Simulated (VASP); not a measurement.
Input of a VASP 6.6.1 run:

File POSCAR:

```
Zr
1.0
    3.2463515578      0.0000000000      0.0000000000
   -1.6231757789      2.8114229187      0.0000000000
    0.0000000000      0.0000000000      5.1494496714
Zr
2
Direct
    0.3333333333      0.6666666667      0.2500000000
    0.6666666667      0.3333333333      0.7500000000
```

The input INCAR.step1:

```
SYSTEM = Zr
PREC = Accurate
ENCUT = 550
ISMEAR = 0
SIGMA = 0.1
LREAL = .FALSE.
LASPH = .TRUE.
NELM = 120
NBANDS = 19
GGA = PE
ALGO = Normal
EDIFF = 1E-5
LWAVE = .TRUE.
LCHARG = .FALSE.
GGA_COMPAT = .FALSE.
```

INCAR.step2

```
SYSTEM = Zr
PREC = Accurate
ENCUT = 550
EDIFF = 1E-6
ISMEAR = 0
SIGMA = 0.1
LREAL = .FALSE.
LASPH = .TRUE.
NELM = 120
ALGO = Normal
ISIF = 2
LWAVE = .FALSE.
LCHARG = .FALSE.
METAGGA = R2SCAN
LMIXTAU = .TRUE.
NBANDS = 19
ISTART = 1
GGA_COMPAT = .FALSE.
```

The input KPOINTS:

```
Automatic mesh
0
G
  15 15 8
  0 0 0
```

Potentials or basis: VASP PAW PBE potentials, release 64 (Zr_sv).

Command:

```bash
$ cat potpaw_PBE.64/Zr_sv/POTCAR > POTCAR
$ cp INCAR.step1 INCAR
$ mpirun -np 1 vasp_std > vasp.out
$ cp INCAR.step2 INCAR
$ mpirun -np 1 vasp_std > vasp.out
```

Q: Estimate the band gap on the k mesh.

A: Zero (bands 12 and 13 overlap by 1.27 eV).

Q: What does it give for the pressure?

A: 0.0 GPa.

Caveat: the PAW data sets were made with another functional, which shifts forces and pressure a little.

Timing: the r2SCAN single point behind this (2 atoms in its input) took 5.2 min of wall time on one MPI rank of Intel Xeon (Emerald Rapids). The host was shared with other jobs, which can slow a run.
